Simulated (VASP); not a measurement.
# Ni (Fm-3m) in VASP: single point with PBE+U

Aim: the single point of Ni with PBE+U.

Program: VASP 6.6.1. These are calculated values, not measurements. Logs are shortened: lines on timing, memory, paths and dates and some standing lists are left out, and cuts for length are marked.

### 1 The cell of the first run

It takes space group Fm-3m (No. 225, cubic). Conventional cell: a = 3.546 Å, b = 3.546 Å, c = 3.546 Å, α = 90.00°, β = 90.00°, γ = 90.00°. Ni (site symmetry m-3m) has 12 Ni at 2.51 Å within 3.3 Å.

### 2 Single point, PBE+U

INCAR reads:

```
SYSTEM = Ni
PREC     = Accurate       ! precision mode
ENCUT    = 520            ! plane-wave cutoff, eV
EDIFF    = 1E-6           ! SCF threshold, eV
ISMEAR   = -1             ! smearing method
SIGMA    = 0.1            ! smearing width, eV
LREAL    = .FALSE.        ! projectors in reciprocal space
LASPH    = .TRUE.         ! aspherical terms in the spheres
NELM     = 150            ! most SCF steps
ALGO     = Normal         ! electronic algorithm
ISIF     = 2              ! what is computed and relaxed
LWAVE    = .FALSE.        ! write WAVECAR
LCHARG   = .TRUE.         ! write CHGCAR
LMAXMIX  = 4              ! l up to which the mixer works
LDAU     = .TRUE.         ! DFT+U
LDAUTYPE = 2            
LDAUL    = 2              ! shell
LDAUU    = 6.2            ! U, eV
LDAUJ    = 0            
LDAUPRINT= 1            
GGA      = PE             ! functional
LELF     = .TRUE.         ! ELF
LVHAR    = .TRUE.       
NBANDS   = 17             ! bands
```

KPOINTS reads:

```
Automatic mesh
0
G
  12 12 12
  0 0 0
```

POSCAR reads:

```
Ni
1.0
    3.5456000000      1.7728000000      1.7728000000
    1.7728000000      3.5456000000      1.7728000000
    1.7728000000      1.7728000000      3.5456000000
Ni
2
Direct
    0.0000000000      0.0000000000      0.0000000000
    0.5000000000      0.5000000000      0.5000000000
```

Potentials or basis: VASP PAW PBE potentials, release 64 (Ni).

Command:

```console
$ cat potpaw_PBE.64/Ni/POTCAR > POTCAR
$ mpirun -np 1 vasp_std > vasp.out
```

OUTCAR:

```text
SYSTEM = Ni
   PREC = Accurate
   ENCUT = 520
   EDIFF = 1E-6
   ISMEAR = -1
   LREAL = .FALSE.
   LASPH = .TRUE.
   NELM = 150
   ISIF = 2
   GGA = PE

 ion  position               nearest neighbor table
   1  0.000  0.000  0.000-   2 2.51   2 2.51   2 2.51   2 2.51   2 2.51   2 2.51
   2  0.500  0.500  0.500-   1 2.51   1 2.51   1 2.51   1 2.51   1 2.51   1 2.51

  LATTYP: Found a trigonal (rhomboedric) cell.
 ALAT       =     4.3424554160
 COS(alpha) =     0.8333333333

  Lattice vectors:

 A1 = (   3.5456000000,   1.7728000000,   1.7728000000)
 A2 = (   1.7728000000,   3.5456000000,   1.7728000000)
 A3 = (   1.7728000000,   1.7728000000,   3.5456000000)

Analysis of symmetry for initial positions (statically):
=====================================================================
 Subroutine PRICEL returns following result:

  LATTYP: Found a face centered cubic cell.
 ALAT       =     3.5456000000

  Lattice vectors:

 A1 = (   0.0000000000,  -1.7728000000,   1.7728000000)
 A2 = (  -1.7728000000,   0.0000000000,   1.7728000000)
 A3 = (  -1.7728000000,  -1.7728000000,   0.0000000000)

   2 primitive cells build up your supercell.

 Routine SETGRP: Setting up the symmetry group for a
 trigonal (rhombohedral) supercell.

 Subroutine GETGRP returns: Found 12 space group operations
 (whereof 12 operations were pure point group operations)
 out of a pool of 12 trial point group operations.

The static configuration has the point symmetry D_3d.

Analysis of symmetry for dynamics (positions and initial velocities):
=====================================================================
 Subroutine PRICEL returns following result:

  LATTYP: Found a face centered cubic cell.
 ALAT       =     3.5456000000

  Lattice vectors:

 A1 = (   0.0000000000,  -1.7728000000,   1.7728000000)
 A2 = (  -1.7728000000,   0.0000000000,   1.7728000000)
 A3 = (  -1.7728000000,  -1.7728000000,   0.0000000000)

   2 primitive cells build up your supercell.

 Routine SETGRP: Setting up the symmetry group for a
 trigonal (rhombohedral) supercell.

 Subroutine GETGRP returns: Found 12 space group operations
 (whereof 12 operations were pure point group operations)
 out of a pool of 12 trial point group operations.

The dynamic configuration has the point symmetry D_3d.

 Subroutine INISYM returns: Found 12 space group operations
 (whereof 12 operations are pure point group operations),
 and found     2 'primitive' translations

----------------------------------------------------------------------------------------

                                     Primitive cell

  volume of cell :      11.1432

  direct lattice vectors                    reciprocal lattice vectors
     0.000000000 -1.772800000  1.772800000     0.282039711 -0.282039711  0.282039711
    -1.772800000  0.000000000  1.772800000    -0.282039711  0.282039711  0.282039711
    -1.772800000 -1.772800000  0.000000000    -0.282039711 -0.282039711 -0.282039711

  length of vectors
     2.507117803  2.507117803  2.507117803     0.488507110  0.488507110  0.488507110

  position of ions in fractional coordinates (direct lattice)
     0.000000000  0.000000000  0.000000000

  ion indices of the primitive-cell ions
   primitive index   ion index
                 1           1

----------------------------------------------------------------------------------------

 KPOINTS: Automatic mesh

Automatic generation of k-mesh.
 Grid dimensions read from file:
 generate k-points for:   12   12   12

 Generating k-lattice:

  Cartesian coordinates                     Fractional coordinates (reciprocal lattice)
     0.035254964 -0.011751655 -0.011751655     0.083333333 -0.000000000 -0.000000000
    -0.011751655  0.035254964 -0.011751655    -0.000000000  0.083333333 -0.000000000
    -0.011751655 -0.011751655  0.035254964    -0.000000000 -0.000000000  0.083333333
[... 62 lines left out ...]
   NFREE  =      0    steps in history (QN), initial steepest desc. (CG)
   ISIF   =      2    stress and relaxation
   ISYM   =      2    0-nonsym 1-usesym 2-fastsym
   POTIM  = 0.5000    time-step for ionic-motion
   TEBEG  =    0.0;   TEEND  =   0.0 temperature during run
   PSTRESS=    0.0 pullay stress
   NELECT =      20.0000    total number of electrons
   NUPDOWN=      -1.0000    fix difference up-down
   EMIN   =  10.00;   EMAX   =-10.00  energy-range for DOS
   EFERMI =   0.00;   METHOD = LEGACY
   ISMEAR =    -1;   SIGMA  =   0.10  broadening in eV -4-tet -1-fermi 0-gaus
   EFERMI_NEDOS =   21; number of points for ismear=-14 and -15
   IALGO  =     38    algorithm
   IMIX   =      4    mixing-type and parameters
     AMIX     =   0.40;   BMIX     =  1.00
     AMIX_MAG =   1.60;   BMIX_MAG =  1.00
  volume/ion in A,a.u.               =      11.14        75.20
  Fermi-wavevector in a.u.,A,eV,Ry     =   1.579083  2.984035 33.926190  2.493505
  Thomas-Fermi vector in A             =   2.679517
   LORBIT       =      0    0 simple, 1 ext, 2 COOP (PROOUT), +10 PAW based schemes
 LDA+U is selected, type is set to LDAUTYPE =  2
   angular momentum for each species LDAUL =     2
   U (eV)           for each species LDAUU =   6.2
   J (eV)           for each species LDAUJ =   0.0
   GGA     = PE    functional components
   LHFCALC =     F    Hartree Fock is set to
   AEXX    =    0.0000 exact exchange contribution
   IVDW    =     0    specifies the selected vdW correction
   LEPSILON=     F    determine dielectric tensor
   LRPA    =     F    only Hartree local field effects (RPA)
 non-spin polarized calculation
  energy-cutoff  :      520.00
  volume of cell :       22.29
 maximum number of plane-waves:       612
   NGX = 17   NGY = 17   NGZ = 17

atom =   1  type =  1  l = 2

 onsite density matrix

spin component  1

  0.8317  0.0010  0.0010  0.0010 -0.0000
  0.0010  0.8317 -0.0005  0.0010  0.0009
  0.0010 -0.0005  0.9184 -0.0005 -0.0000
  0.0010  0.0010 -0.0005  0.8317 -0.0009
 -0.0000  0.0009 -0.0000 -0.0009  0.9184

spin component  2

  0.8317  0.0010  0.0010  0.0010 -0.0000
  0.0010  0.8317 -0.0005  0.0010  0.0009
  0.0010 -0.0005  0.9184 -0.0005 -0.0000
  0.0010  0.0010 -0.0005  0.8317 -0.0009
 -0.0000  0.0009 -0.0000 -0.0009  0.9184

 occupancies and eigenvectors

  o =  0.8307  v =  0.0000 -0.7070  0.0000  0.7070  0.0139  0.0000  0.0000  0.0000  0.0000  0.0000      0.0000  0.0000  0.0000  0.0000  0.0000  0.0000  0.0000  0.0000  0.0000  0.0000
  o =  0.8307  v =  0.0000  0.0000  0.0000  0.0000  0.0000  0.0000 -0.7070  0.0000  0.7070  0.0139      0.0000  0.0000  0.0000  0.0000  0.0000  0.0000  0.0000  0.0000  0.0000  0.0000
  o =  0.8307  v =  0.8164 -0.4082 -0.0139 -0.4082 -0.0000  0.0000  0.0000  0.0000  0.0000  0.0000      0.0000  0.0000  0.0000  0.0000  0.0000  0.0000  0.0000  0.0000  0.0000  0.0000
  o =  0.8307  v =  0.0000  0.0000  0.0000  0.0000  0.0000  0.8164 -0.4082 -0.0139 -0.4082 -0.0000      0.0000  0.0000  0.0000  0.0000  0.0000  0.0000  0.0000  0.0000  0.0000  0.0000
  o =  0.8337  v =  0.5774  0.5774 -0.0000  0.5774  0.0000  0.0000  0.0000  0.0000  0.0000  0.0000      0.0000  0.0000  0.0000  0.0000  0.0000  0.0000  0.0000  0.0000  0.0000  0.0000
  o =  0.8337  v =  0.0000  0.0000  0.0000  0.0000  0.0000  0.5774  0.5774 -0.0000  0.5774  0.0000      0.0000  0.0000  0.0000  0.0000  0.0000  0.0000  0.0000  0.0000  0.0000  0.0000
  o =  0.9184  v =  0.0000  0.0000  0.0000  0.0000  0.0000 -0.0114  0.0057 -0.9999  0.0057  0.0000      0.0000  0.0000  0.0000  0.0000  0.0000  0.0000  0.0000  0.0000  0.0000  0.0000
  o =  0.9184  v = -0.0114  0.0057 -0.9999  0.0057  0.0000  0.0000  0.0000  0.0000  0.0000  0.0000      0.0000  0.0000  0.0000  0.0000  0.0000  0.0000  0.0000  0.0000  0.0000  0.0000
  o =  0.9184  v =  0.0000  0.0000  0.0000  0.0000  0.0000  0.0000  0.0098  0.0000 -0.0098  0.9999      0.0000  0.0000  0.0000  0.0000  0.0000  0.0000  0.0000  0.0000  0.0000  0.0000
  o =  0.9184  v =  0.0000  0.0098  0.0000 -0.0098  0.9999  0.0000  0.0000  0.0000  0.0000  0.0000      0.0000  0.0000  0.0000  0.0000  0.0000  0.0000  0.0000  0.0000  0.0000  0.0000

atom =   2  type =  1  l = 2

 onsite density matrix

spin component  1

  0.8317  0.0010  0.0010  0.0010 -0.0000
  0.0010  0.8317 -0.0005  0.0010  0.0009
  0.0010 -0.0005  0.9184 -0.0005  0.0000
  0.0010  0.0010 -0.0005  0.8317 -0.0009
 -0.0000  0.0009  0.0000 -0.0009  0.9184

spin component  2

  0.8317  0.0010  0.0010  0.0010 -0.0000
  0.0010  0.8317 -0.0005  0.0010  0.0009
  0.0010 -0.0005  0.9184 -0.0005  0.0000
  0.0010  0.0010 -0.0005  0.8317 -0.0009
 -0.0000  0.0009  0.0000 -0.0009  0.9184

 occupancies and eigenvectors

  o =  0.8307  v = -0.8090  0.3094  0.0138  0.4996  0.0019  0.0000  0.0000  0.0000  0.0000  0.0000      0.0000  0.0000  0.0000  0.0000  0.0000  0.0000  0.0000  0.0000  0.0000  0.0000
  o =  0.8307  v =  0.0000  0.0000  0.0000  0.0000  0.0000 -0.8090  0.3094  0.0138  0.4996  0.0019      0.0000  0.0000  0.0000  0.0000  0.0000  0.0000  0.0000  0.0000  0.0000  0.0000
  o =  0.8307  v =  0.0000  0.0000  0.0000  0.0000  0.0000 -0.1099  0.7555  0.0019 -0.6457 -0.0138      0.0000  0.0000  0.0000  0.0000  0.0000  0.0000  0.0000  0.0000  0.0000  0.0000
  o =  0.8307  v = -0.1099  0.7555  0.0019 -0.6457 -0.0138  0.0000  0.0000  0.0000  0.0000  0.0000      0.0000  0.0000  0.0000  0.0000  0.0000  0.0000  0.0000  0.0000  0.0000  0.0000
  o =  0.8337  v = -0.5774 -0.5774 -0.0000 -0.5774  0.0000  0.0000  0.0000  0.0000  0.0000  0.0000      0.0000  0.0000  0.0000  0.0000  0.0000  0.0000  0.0000  0.0000  0.0000  0.0000
  o =  0.8337  v =  0.0000  0.0000  0.0000  0.0000  0.0000 -0.5774 -0.5774 -0.0000 -0.5774  0.0000      0.0000  0.0000  0.0000  0.0000  0.0000  0.0000  0.0000  0.0000  0.0000  0.0000
  o =  0.9184  v =  0.0000  0.0098  0.0000 -0.0098  0.9999  0.0000  0.0000  0.0000  0.0000  0.0000      0.0000  0.0000  0.0000  0.0000  0.0000  0.0000  0.0000  0.0000  0.0000  0.0000
  o =  0.9184  v =  0.0000  0.0000  0.0000  0.0000  0.0000  0.0000  0.0098  0.0000 -0.0098  0.9999      0.0000  0.0000  0.0000  0.0000  0.0000  0.0000  0.0000  0.0000  0.0000  0.0000
  o =  0.9184  v =  0.0114 -0.0057  0.9999 -0.0057 -0.0000  0.0000  0.0000  0.0000  0.0000  0.0000      0.0000  0.0000  0.0000  0.0000  0.0000  0.0000  0.0000  0.0000  0.0000  0.0000
  o =  0.9184  v =  0.0000  0.0000  0.0000  0.0000  0.0000  0.0114 -0.0057  0.9999 -0.0057 -0.0000      0.0000  0.0000  0.0000  0.0000  0.0000  0.0000  0.0000  0.0000  0.0000  0.0000

 number of electron      20.0000012 magnetization

 Free energy of the ion-electron system (eV)
  ---------------------------------------------------
  ext. energy  EPLUGINS =         0.00000000
  ---------------------------------------------------
  free energy    TOTEN  =        -3.06969670 eV

  energy without entropy =       -2.93240082  energy(sigma->0) =       -3.00104876

 E-fermi :   7.5991     XC(G=0): -12.9701

 val. band max:        7.5939469853   @ k =   0.4167   0.4167   0.0833
 cond. band min:       7.6119222457   @ k =   0.5000   0.5000   0.0833
 fundamental gap:      0.0179752604
 Fermi energy:         7.5990839541

 k-point     1 :       0.0000    0.0000    0.0000
  band No.  band energies     occupation
      1       0.2281      2.00000
      2       3.5076      2.00000
      3       5.3954      2.00000
      4       5.3954      2.00000
      5       5.7699      2.00000
      6       5.7880      2.00000
[... 457 lines left out ...]
      4       4.7639      2.00000
      5       5.4952      2.00000
      6       5.5685      2.00000
[... 9 lines left out ...]
     16      22.0190      0.00000
     17      22.2426      0.00000

 [... further k-points ...]

------------------------ aborting loop because EDIFF is reached ----------------------------------------

  FORCE on cell =-STRESS in cart. coord.  units (eV):
  Direction    XX          YY          ZZ          XY          YZ          ZX
  --------------------------------------------------------------------------------------
  -------------------------------------------------------------------------------------
  Total       -2.4678581     -2.4678581     -2.4678581     -0.0017286     -0.0017286     -0.0017286
  in kB     -177.4154926   -177.4154926   -177.4154926     -0.1242721     -0.1242721     -0.1242721
  external PRESSURE =    -177.4154926 kB  Pullay stress =       0.0000000 kB

 VOLUME and BASIS-vectors are now :
 -----------------------------------------------------------------------------
  energy-cutoff  :      520.00
  volume of cell :       22.29
      direct lattice vectors                 reciprocal lattice vectors
     3.545600000  1.772800000  1.772800000     0.423059567 -0.141019856 -0.141019856
     1.772800000  3.545600000  1.772800000    -0.141019856  0.423059567 -0.141019856
     1.772800000  1.772800000  3.545600000    -0.141019856 -0.141019856  0.423059567

 POSITION                                       TOTAL-FORCE (eV/Angst)
 -----------------------------------------------------------------------------------
      0.00000      0.00000      0.00000        -0.000000      0.000000      0.000000
      3.54560      3.54560      3.54560         0.000000     -0.000000     -0.000000
 -----------------------------------------------------------------------------------
    total drift:                               -0.000000      0.000000     -0.000000

  FREE ENERGIE OF THE ION-ELECTRON SYSTEM (eV)
  ---------------------------------------------------
  free  energy   TOTEN  =        -3.0696967021 eV

  energy  without entropy=       -2.9324008150  energy(sigma->0) =       -3.00104876
```

It took 2.5 min on 1 thread of Intel Xeon 8259CL, shared host; peak memory 0.21 GiB.

Results:

```yaml
Free_energy: -3.0697 eV
Pressure: -17.7 GPa
Band_gap_on_the_k_mesh: zero (bands 10 and 11 overlap by 1.12 eV)
```

Eigenvalues of the final occupation matrices:
```csv
site,spin,trace,eigenvalues
site 1 d,1,4.33,0.83 0.83 0.83 0.92 0.92
site 1 d,2,4.33,0.83 0.83 0.83 0.92 0.92
site 2 d,1,4.33,0.83 0.83 0.83 0.92 0.92
site 2 d,2,4.33,0.83 0.83 0.83 0.92 0.92
```

Caveat: the cell stands under tension; the run has no spin polarisation; U without spin polarisation on a metal has little footing; the U is typed as a test and isn't derived for this compound. Spin polarisation is off, so any magnetic state and its effect on volume and gap are missing.
